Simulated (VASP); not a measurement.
# H20SO12 in VASP: further runs

Runs on H20SO12. Level: PBE+D3(BJ). Tasks: single point.

Program: VASP 6.6.1. These are calculated values, not measurements. Logs are shortened: lines on timing, memory, paths and dates and some standing lists are left out, and cuts for length are marked.

**1. The cell of the first run**

The cell holds a disordered packing, 33 atoms: a = 7.205 Å, b = 7.205 Å, c = 7.205 Å, α = 90.00°, β = 90.00°, γ = 90.00°.

**2. Single point, PBE+D3(BJ)**

INCAR

```
ALGO = Normal
EDIFF = 1E-6
ENCUT = 520
GGA = PE
GGA_COMPAT = F
ISIF = 2
ISMEAR = -1
IVDW = 12
LASPH = T
LCHARG = F
LREAL = Auto
LWAVE = F
NBANDS = 71
NELM = 120
PREC = Accurate
SIGMA = 0.05
```

KPOINTS

```
k-points
0
Gamma
  1 1 1
```

POSCAR

```
H20SO12
1.0
    7.2048320000      0.0000000000      0.0000000000
    0.0000000000      7.2048320000      0.0000000000
    0.0000000000      0.0000000000      7.2048320000
O H S
12 20 1
Direct
    0.4750978232      0.4007588241      0.4212311960
    0.9762614867      0.4963196921      0.9777188420
   -0.0327974337      0.4876449583      0.4398437049
    0.5597215868      0.0495084410      1.0770271951
    0.2528719615      0.7549100382      0.3441440411
    0.8701105036      0.0788637403      0.3274885521
    0.2119688565      0.2109417680      1.1072430280
    0.0563094323      0.8769531337      0.8865577990
    0.7310926889      0.2286937433      0.6710080124
    0.6390849918      0.6784058254      0.2027111805
    0.7612530035      0.7482339630      0.6452058841
    0.4768188904      0.6945755293      0.8211156069
    0.3505702839      0.3568716106      0.3945546544
    0.5252447247      0.5013024592      0.3403826765
    1.0226192644      0.6256356845      0.9926810230
    0.9563026591      0.4667700787      0.8556063486
   -0.1144926072      0.4020218653      0.5113235118
   -0.1235282100      0.5930742035      0.3996762173
    0.5255361957      0.0947142140      0.9496127044
    0.4920725424      0.1274561294      1.1684103113
    0.1861112098      0.6585857935      0.4000509658
    0.1612667721      0.8646280718      0.2906521623
    0.8026002549      0.1795878100      0.2677786241
    0.7869579749     -0.0239700246      0.3107497857
    0.1430845299      0.1728700961      1.2205142327
    0.1153115021      0.2911795861      1.0583730474
    0.1830160648      0.8382152422      0.8481946560
    0.0851373079      0.9745404195      0.9612021488
    0.7940365577      0.1589072445      0.5782369388
    0.6281478874      0.2879040066      0.5896598283
    0.6129219946      0.7798655125      0.1232228593
    0.7117723217      0.5776262375      0.1500381966
    0.5718106959      0.8104005756      0.6793218773
```

Potentials or basis: VASP PAW PBE potentials, release 64 (O, H, S).

Command:

```console
$ cat potpaw_PBE.64/O/POTCAR potpaw_PBE.64/H/POTCAR potpaw_PBE.64/S/POTCAR > POTCAR
$ mpirun -np 1 vasp_gam > vasp.out
```

OUTCAR:

```text
EDIFF = 1E-6
   ENCUT = 520
   GGA = PE
   ISIF = 2
   ISMEAR = -1
   IVDW = 12
   LASPH = T
   LREAL = Auto
   NELM = 120
   PREC = Accurate
 IVDW          = 12

 ion  position               nearest neighbor table
   1  0.475  0.401  0.421-  13 0.97  14 1.00
   2  0.976  0.496  0.978-  16 0.92  15 1.00
   3  0.967  0.488  0.440-  17 1.00  18 1.04
   4  0.560  0.050  0.077-  20 0.99  19 1.00
   5  0.253  0.755  0.344-  21 0.94  22 1.10
   6  0.870  0.079  0.327-  24 0.96  23 0.97
   7  0.212  0.211  0.107-  26 0.97  25 0.99
   8  0.056  0.877  0.887-  28 0.91  27 0.99
   9  0.731  0.229  0.671-  29 0.95  30 1.04
  10  0.639  0.678  0.203-  31 0.95  32 0.97
  11  0.761  0.748  0.645-  33 1.46
  12  0.477  0.695  0.821-  33 1.49
  13  0.351  0.357  0.395-   1 0.97
  14  0.525  0.501  0.340-   1 1.00
  15  0.023  0.626  0.993-   2 1.00
  16  0.956  0.467  0.856-   2 0.92
[... 14 lines left out ...]
  31  0.613  0.780  0.123-  10 0.95
  32  0.712  0.578  0.150-  10 0.97
  33  0.572  0.810  0.679-  11 1.46  12 1.49

  LATTYP: Found a simple cubic cell.
 ALAT       =     7.2048320000

  Lattice vectors:

 A1 = (   7.2048320000,   0.0000000000,   0.0000000000)
 A2 = (   0.0000000000,   7.2048320000,   0.0000000000)
 A3 = (   0.0000000000,   0.0000000000,   7.2048320000)

Analysis of symmetry for initial positions (statically):
=====================================================================
 Subroutine PRICEL returns:
 Original cell was already a primitive cell.

 Routine SETGRP: Setting up the symmetry group for a
 simple cubic supercell.

 Subroutine GETGRP returns: Found  1 space group operations
 (whereof  1 operations were pure point group operations)
 out of a pool of 48 trial point group operations.

The static configuration has the point symmetry C_1 .

Analysis of symmetry for dynamics (positions and initial velocities):
=====================================================================
 Subroutine PRICEL returns:
 Original cell was already a primitive cell.

 Routine SETGRP: Setting up the symmetry group for a
 simple cubic supercell.

 Subroutine GETGRP returns: Found  1 space group operations
 (whereof  1 operations were pure point group operations)
 out of a pool of 48 trial point group operations.

The dynamic configuration has the point symmetry C_1 .

 Subroutine INISYM returns: Found  1 space group operations
 (whereof  1 operations are pure point group operations),
 and found     1 'primitive' translations

----------------------------------------------------------------------------------------

                                     Primitive cell

  volume of cell :     374.0000

  direct lattice vectors                    reciprocal lattice vectors
     7.204832000  0.000000000  0.000000000     0.138795742  0.000000000  0.000000000
     0.000000000  7.204832000  0.000000000     0.000000000  0.138795742  0.000000000
     0.000000000  0.000000000  7.204832000     0.000000000  0.000000000  0.138795742

  length of vectors
     7.204832000  7.204832000  7.204832000     0.138795742  0.138795742  0.138795742

  position of ions in fractional coordinates (direct lattice)
     0.475097823  0.400758824  0.421231196
     0.976261487  0.496319692  0.977718842
     0.967202566  0.487644958  0.439843705
     0.559721587  0.049508441  0.077027195
     0.252871961  0.754910038  0.344144041
     0.870110504  0.078863740  0.327488552
[... 25 lines left out ...]
     0.711772322  0.577626237  0.150038197
     0.571810696  0.810400576  0.679321877

  ion indices of the primitive-cell ions
   primitive index   ion index
                 1           1
                 2           2
                 3           3
                 4           4
                 5           5
                 6           6
[... 25 lines left out ...]
                32          32
                33          33

----------------------------------------------------------------------------------------

 KPOINTS: k-points

Automatic generation of k-mesh.
 Grid dimensions read from file:
 generate k-points for:    1    1    1

 Generating k-lattice:

  Cartesian coordinates                     Fractional coordinates (reciprocal lattice)
     0.138795742  0.000000000  0.000000000     1.000000000  0.000000000  0.000000000
     0.000000000  0.138795742  0.000000000     0.000000000  1.000000000  0.000000000
     0.000000000  0.000000000  0.138795742     0.000000000  0.000000000  1.000000000

  Length of vectors
     0.138795742  0.138795742  0.138795742

  Shift w.r.t. Gamma in fractional coordinates (k-lattice)
     0.000000000  0.000000000  0.000000000

 Subroutine IBZKPT returns following result:
 ===========================================

 Found      1 irreducible k-points:

 Following reciprocal coordinates:
            Coordinates               Weight
  0.000000  0.000000  0.000000      1.000000
   k-points           NKPTS =      1   k-points in BZ     NKDIM =      1   number of bands    NBANDS=     71
   number of dos      NEDOS =    301   number of ions     NIONS =     33
   total plane-waves  NPLWV = 157464
   dimension x,y,z NGX =    54 NGY =   54 NGZ =   54
   dimension x,y,z NGXF=   108 NGYF=  108 NGZF=  108
   ions per type =              12  20   1
   NGX,Y,Z   is equivalent  to a cutoff of  12.46, 12.46, 12.46 a.u.
   NGXF,Y,Z  is equivalent  to a cutoff of  24.92, 24.92, 24.92 a.u.
 SYSTEM =  unknown system
   PREC   = accura    normal or accurate (medium, high low for compatibility)
   ISTART =      0    job   : 0-new  1-cont  2-samecut
   ICHARG =      2    charge: 1-file 2-atom 10-const
   ISPIN  =      1    spin polarized calculation?
   LNONCOLLINEAR =      F non collinear calculations
   LSORBIT =      F    spin-orbit coupling
   LASPH  =      T    aspherical Exc in radial PAW
   ENCUT  =  520.0 eV  38.22 Ry    6.18 a.u.  13.40 13.40 13.40*2*pi/ulx,y,z
   NELM   =    120;   NELMIN=  2; NELMDL= -5     # of ELM steps
   EDIFF  = 0.1E-05   stopping-criterion for ELM
   LREAL  =      T    real-space projection
   EDIFFG = 0.1E-04   stopping-criterion for IOM
   NSW    =      0    number of steps for IOM
   IBRION =     -1    ionic relax: 0-MD 1-quasi-New 2-CG
   NFREE  =      0    steps in history (QN), initial steepest desc. (CG)
   ISIF   =      2    stress and relaxation
   ISYM   =      2    0-nonsym 1-usesym 2-fastsym
   POTIM  = 0.5000    time-step for ionic-motion
   TEBEG  =    0.0;   TEEND  =   0.0 temperature during run
   PSTRESS=    0.0 pullay stress
   NELECT =      98.0000    total number of electrons
   NUPDOWN=      -1.0000    fix difference up-down
   EMIN   =  10.00;   EMAX   =-10.00  energy-range for DOS
   EFERMI =   0.00;   METHOD = LEGACY
   ISMEAR =    -1;   SIGMA  =   0.05  broadening in eV -4-tet -1-fermi 0-gaus
   EFERMI_NEDOS =   21; number of points for ismear=-14 and -15
   IALGO  =     38    algorithm
   IMIX   =      4    mixing-type and parameters
     AMIX     =   0.40;   BMIX     =  1.00
     AMIX_MAG =   1.60;   BMIX_MAG =  1.00
  volume/ion in A,a.u.               =      11.33        76.48
  Fermi-wavevector in a.u.,A,eV,Ry     =   1.047594  1.979666 14.931757  1.097453
  Thomas-Fermi vector in A             =   2.182481
   LORBIT       =      0    0 simple, 1 ext, 2 COOP (PROOUT), +10 PAW based schemes
   GGA     = PE    functional components
   LHFCALC =     F    Hartree Fock is set to
   AEXX    =    0.0000 exact exchange contribution
   IVDW    =    12    specifies the selected vdW correction
   LEPSILON=     F    determine dielectric tensor
   LRPA    =     F    only Hartree local field effects (RPA)
 non-spin polarized calculation
  energy-cutoff  :      520.00
  volume of cell :      374.00
 maximum number of plane-waves:      5030
 NGX is ok and might be reduce to    54

 number of electron      98.0000034 magnetization

 Free energy of the ion-electron system (eV)
  ---------------------------------------------------
  ext. energy  EPLUGINS =         0.00000000
  ---------------------------------------------------
  free energy    TOTEN  =      -161.05835154 eV

  energy without entropy =     -161.05835154  energy(sigma->0) =     -161.05835154

 E-fermi :  -2.1398     XC(G=0):  -6.8153

 val. band max:       -3.3532681381   @ k =   0.0000   0.0000   0.0000
 cond. band min:      -0.9681562687   @ k =   0.0000   0.0000   0.0000
 fundamental gap:      2.3851118694
 Fermi energy:        -2.1398446201

 k-point     1 :       0.0000    0.0000    0.0000
  band No.  band energies     occupation
      1     -24.8828      2.00000
      2     -22.6819      2.00000
      3     -22.3307      2.00000
      4     -22.2263      2.00000
      5     -22.1544      2.00000
      6     -21.9423      2.00000
[... 53 lines left out ...]
     60       5.5728      0.00000
     61       5.5773      0.00000
 [bands above 61 left out]

------------------------ aborting loop because EDIFF is reached ----------------------------------------

 Edisp (eV)   -1.24904

 E8    (eV) :    -0.2774

  FORCE on cell =-STRESS in cart. coord.  units (eV):
  Direction    XX          YY          ZZ          XY          YZ          ZX
  --------------------------------------------------------------------------------------
  -------------------------------------------------------------------------------------
  Total      -4.05924    -3.14918     1.19610     3.40417     5.59870    -1.36935
  in kB     -17.38938   -13.49075     5.12398    14.58310    23.98427    -5.86615
  external pressure =       -8.59 kB  Pullay stress =        0.00 kB

 VOLUME and BASIS-vectors are now :
 -----------------------------------------------------------------------------
  energy-cutoff  :      520.00
  volume of cell :      374.00
      direct lattice vectors                 reciprocal lattice vectors
     7.204832000  0.000000000  0.000000000     0.138795742  0.000000000  0.000000000
     0.000000000  7.204832000  0.000000000     0.000000000  0.138795742  0.000000000
     0.000000000  0.000000000  7.204832000     0.000000000  0.000000000  0.138795742

 POSITION                                       TOTAL-FORCE (eV/Angst)
 -----------------------------------------------------------------------------------
      3.42300      2.88740      3.03490         1.020763     -0.425544      0.627581
      7.03380      3.57590      7.04430         0.562967      0.636264      3.886649
      6.96853      3.51340      3.16900        -1.837726      1.262977     -0.680959
      4.03270      0.35670      0.55497        -0.095668      0.434182     -0.531064
      1.82190      5.43900      2.47950        -0.289833      4.827376     -2.394041
      6.26900      0.56820      2.35950         0.466307      0.589251      0.400716
[... 25 lines left out ...]
      5.12820      4.16170      1.08100         0.245415      0.580434     -1.041659
      4.11980      5.83880      4.89440         0.071456     -1.758363      1.210540
 -----------------------------------------------------------------------------------
    total drift:                                0.005699      0.001513     -0.003332

  FREE ENERGIE OF THE ION-ELECTRON SYSTEM (eV)
  ---------------------------------------------------
  free  energy   TOTEN  =      -162.3073906243 eV

  energy  without entropy=     -162.3073906241  energy(sigma->0) =     -162.30739062
```

It took 79 s on 1 thread of Intel Xeon (Emerald Rapids), shared host; peak memory 0.39 GiB.

Results:

| Property | Result |
| --- | --- |
| Free energy | -162.3074 eV |
| Pressure | -0.9 GPa |
| Largest force | 5.396 eV/Å |
| Band gap on the k mesh | 2.39 eV |
| Dispersion energy per atom | -0.038 eV |

Forces on the atoms (eV/Å):
```
O    1.021 -0.426  0.628
O    0.563  0.636  3.887
O   -1.838  1.263 -0.681
O   -0.096  0.434 -0.531
O   -0.290  4.827 -2.394
O    0.466  0.589  0.401
O   -0.559 -0.909  1.276
O    0.359 -3.438 -2.397
O   -1.977  1.683 -0.209
O    0.595 -1.705  2.329
O   -0.456  0.593 -0.475
O    0.019  1.227 -1.052
H    0.098  0.626 -0.587
H   -1.144 -0.086 -0.091
H   -0.294 -0.555 -0.696
H   -0.628 -0.238 -3.269
H    0.434  0.529 -0.006
H    1.550 -1.793  0.828
H    0.291 -0.070  1.550
H   -0.008 -0.342 -1.072
H   -1.866 -1.369  0.877
H    2.039 -3.348  1.700
H    0.125  0.066 -0.282
H   -0.308 -0.839 -0.228
H    0.434 -0.111 -0.387
H   -0.223  1.253 -0.697
H   -0.746 -0.086 -0.025
H    0.693  3.504  2.609
H    0.950 -1.242 -0.942
H    0.851 -0.430  1.060
H   -0.370  0.933 -1.289
H    0.245  0.580 -1.042
S    0.071 -1.758  1.211
```

Levels at points of the mesh, in eV from the valence-band top:
```tsv
k point	band 45	band 46	band 47	band 48	band 49	band 50	band 51	band 52	band 53	band 54
(0.00, 0.00, 0.00)	-0.57	-0.56	-0.38	-0.27	0.00	2.39	4.55	6.56	6.67	7.12
```

Caveat: the k points lie up to 0.87 Å⁻¹ apart; the atoms stand as in a frame of molecular dynamics.

[end of part 1 of 3]
